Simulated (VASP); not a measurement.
Wanted: the native input for a VASP 6.6.1 run.

| Quantity | Value |
| --- | --- |
| Task | relaxation of cell and atoms |
| Functional | PBEsol |
| Potentials or basis | VASP PAW PBE potentials, release 64 (Fe) |
| Cutoff | 600 eV |
| k mesh | 22 × 22 × 22 |
| Occupations | gaussian, width 0.1 eV |
| Spin | collinear spin, ferromagnetic start |
| Starting moments | [2.24] μB |
| Target pressure | 7.5 GPa |
| Dipole correction | no |
| Further INCAR settings | ALGO = Normal; EDIFF = 1e-07; IBRION = 2; EDIFFG = -0.004; NSW = 70; ISIF = 3 |

The structure of Fe lies in POSCAR:

```
Fe
1.0
   -1.3706695938      1.3706695938      1.3706695938
    1.3706695938     -1.3706695938      1.3706695938
    1.3706695938      1.3706695938     -1.3706695938
Fe
1
Direct
    0.0000000000      0.0000000000      0.0000000000
```

These files were run (other wordings do the same):

INCAR

```
PREC = Accurate
ENCUT = 600
EDIFF = 1E-7
ISMEAR = 0
SIGMA = 0.1
LREAL = False
LASPH = True
NELM = 200
ALGO = Normal
ISIF = 3
LWAVE = False
LCHARG = False
ISPIN = 2
MAGMOM = 2.24
LORBIT = 11
LMAXMIX = 4
GGA = PS
IBRION = 2
NSW = 70
EDIFFG = -0.004
PSTRESS = 75.0
GGA_COMPAT = False
NELMIN = 4
```

KPOINTS

```
Automatic mesh
0
Gamma
  22 22 22
```

Potentials or basis: VASP PAW PBE potentials, release 64 (Fe).

Run with:

```sh
$ cat potpaw_PBE.64/Fe/POTCAR > POTCAR
$ mpirun -np 1 vasp_std > vasp.out
```

It gave:

| Property | Result |
| --- | --- |
| Relaxed volume | 10.51 Å³/atom |
| Relaxed cell | a = 2.390 Å, b = 2.390 Å, c = 2.390 Å, α = 109.47°, β = 109.47°, γ = 109.47° |
| Space group after relaxing (to 0.1 Å) | Im-3m (No. 229) |
| Energy change on relaxing (the run minimises the enthalpy) | -12.7 meV/atom |
| Ionic steps | 3 |
| Pressure after relaxing | 7.5 GPa |
| Net moment | 2.08 μB per cell |
| Site moments | Fe +2.06 μB |
| Valence electrons inside the program's atomic spheres | Fe 7.45 |

Caveat: the cell is relaxed towards a set pressure, so the run minimises the enthalpy, not the energy; the PAW data sets were made with another functional, which shifts forces and pressure a little.

Run time: 2.7 min on 1 thread of Oxide Virtual Turin-like Processor, with other jobs on the host, peak memory 0.16 GiB.
